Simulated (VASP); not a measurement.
Crystal: Zr5N2.

```
Zr N
1.0
     3.18000    0.00000    0.00000
    -1.59000    2.75396    0.00000
     0.00000    0.00000   12.50000
Zr N
5 2
Direct
  0.00000 0.00000 0.00000
  0.66667 0.33333 0.80000
  0.33333 0.66667 0.20000
  0.33333 0.66667 0.60000
  0.66667 0.33333 0.40000
  0.33333 0.66667 0.90000
  0.66667 0.33333 0.10000
```

| Quantity | Value |
| --- | --- |
| Program | VASP 6.6.1 |
| Task | relaxation of cell and atoms |
| Functional | PBE |
| Potentials or basis | VASP PAW PBE potentials, release 64 (Zr_sv, N) |
| Cutoff | 600 eV |
| k mesh | 6 × 6 × 2 |
| Occupations | gaussian, width 0.2 eV |
| Spin | no spin polarisation |

At the start: pressure 17.0 GPa; volume 15.64 Å³/atom.

Problem. How do energy, volume and symmetry change on relaxing?

Solution. Over 7 steps the energy falls by 88.4 meV/atom and the volume is 17.09 Å³/atom (+9.3 %); space group P-3m1 (No. 164, to 0.1 Å) before and after.

Step by step:
| step | energy change (eV) | largest force (eV/Å) | pressure (GPa) | volume (Å³) |
| --- | --- | --- | --- | --- |
| 1 | 0.0000 | 0.8154 | 17.04 | 109.47 |
| 2 | 0.5087 | 1.0440 | -16.90 | 137.92 |
| 3 | -0.5757 | 0.3260 | -1.11 | 120.53 |
| 4 | -0.5765 | 0.3341 | -0.61 | 120.15 |
| 5 | -0.6149 | 0.1031 | -0.18 | 119.80 |
| 6 | -0.6175 | 0.1092 | -0.02 | 119.67 |
| 7 | -0.6186 | 0.0549 | 0.11 | 119.62 |

Final structure:
```
CELL_PARAMETERS angstrom
3.22800 0.00000 0.00000
-1.61400 2.79553 0.00000
0.00000 0.00000 13.25619
ATOMIC_POSITIONS crystal
Zr 0.00000 0.00000 0.00000
Zr 0.66667 0.33333 0.79933
Zr 0.33333 0.66667 0.20067
Zr 0.33333 0.66667 0.59730
Zr 0.66667 0.33333 0.40270
N 0.33333 0.66667 0.90063
N 0.66667 0.33333 0.09937
```

Caveat: the k points lie up to 0.37 Å⁻¹ apart in the final cell; the relaxation stopped at a loose force limit of 0.08 eV/Å, so its end isn't a converged minimum.

Run time: the PBE cell relaxation behind this (7 atoms in its input) took 5.3 min of wall time on one MPI rank of Intel Xeon 6975P-C (Granite Rapids). Command: `mpirun -np 1 vasp_std > vasp.out`. The host was shared with other jobs.
